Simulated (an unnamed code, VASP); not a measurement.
**Ni in VASP and in the unnamed code**

```
CELL_PARAMETERS angstrom
-1.38837 1.38837 1.31320
1.38837 -1.38837 1.31320
1.38837 1.38837 -1.31320
ATOMIC_POSITIONS crystal
Ni 0.00000 0.00000 0.00000
```

Alike in both runs: task relaxation of cell and atoms; functional r2SCAN; k mesh 10 × 10 × 10; occupations gaussian, width 0.1 eV; collinear spin.

```csv
,VASP,unnamed code
version,VASP 6.6.1,unnamed code
potentials or method,"VASP PAW PBE potentials, release 64 (Ni)","scalar-relativistic, plane waves, PAW"
plane-wave cutoff (eV),600,500
valence electrons in the cell,10,18
```

VASP gave:

- gap on the k mesh at the Fermi level, each at its own relaxed structure (eV): none
- net moment per atom (μB): 0.71
- size of the moment on the site where the two differ most (μB): 0.73
- relaxed volume (Å³/atom): 10.64
- relaxed length of the cell vector where the two differ most in proportion (Å): 2.413

Estimate the unnamed code's values.

gap on the k mesh at the Fermi level, each at its own relaxed structure (eV): none; net moment per atom (μB): 0.72; size of the moment on the site where the two differ most (μB): 0.79; relaxed volume (Å³/atom): 10.63; relaxed length of the cell vector where the two differ most in proportion (Å): 2.412.

VASP's potentials were made for PBE, not for r2SCAN. Site moments also hang on the region over which each program counts them. A gap of «none» marks a metal or a gap that the smearing closes. VASP's potentials hold 10 valence electrons a cell and the unnamed code's 18, so a difference there can come from the potentials and not from the codes.

Time and hardware:

- unnamed code: 42 s of wall time on 1 thread of an Arm Neoverse V2, started by `dft run input.yaml --threads 1 --pin off --max-ram 2560MiB --backend cpu --events-out ev --progress --plain --runs-dir out`.

Each time is that of a single run on a shared host, so it is rough. The unnamed code's time covers its whole relaxation, of 7 steps. The unnamed code was a development build.
